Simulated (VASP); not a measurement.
# CSO: phonons with PBEsol+D4

Crystal: CSO.

```
CELL_PARAMETERS angstrom
2.66203 1.53693 1.82528
-2.66203 1.53693 1.82528
0.00000 -3.07385 1.82528
ATOMIC_POSITIONS crystal
C 0.80029 0.80029 0.80029
S 0.51650 0.51650 0.51650
O 0.01341 0.01341 0.01341
```

| Property | Result |
| --- | --- |
| Program | VASP 6.6.1 |
| Task | phonons |
| Functional | PBEsol |
| Dispersion | D4 |
| Potentials or basis | VASP PAW PBE potentials, release 64 (C, S, O) |
| Cutoff | 600 eV |
| k mesh | 6 × 6 × 6 |
| Occupations | gaussian, width 0.01 eV |
| Spin | no spin polarisation |
| Dipole correction | no |
| Further INCAR settings | ALGO = Normal; EDIFF = 1e-08; IBRION = 6; POTIM = 0.015; NSW = 1 |

```
Highest phonon frequency at Γ, LO-TO splitting left out : 2060 cm⁻¹
Dispersion energy per atom                              : -0.097 eV
```

Phonon frequencies in cm⁻¹ (negative: imaginary):
```tsv
q point	frequencies
(0.000, 0.000, 0.000)	0 0 0 172 172 456 456 881 2060
```

It took 3.2 min on 1 thread of Intel Xeon 8481C, with other jobs on the host, peak memory 0.3 GiB.

Caveat: the cell stands under pressure or tension, which shifts response properties.
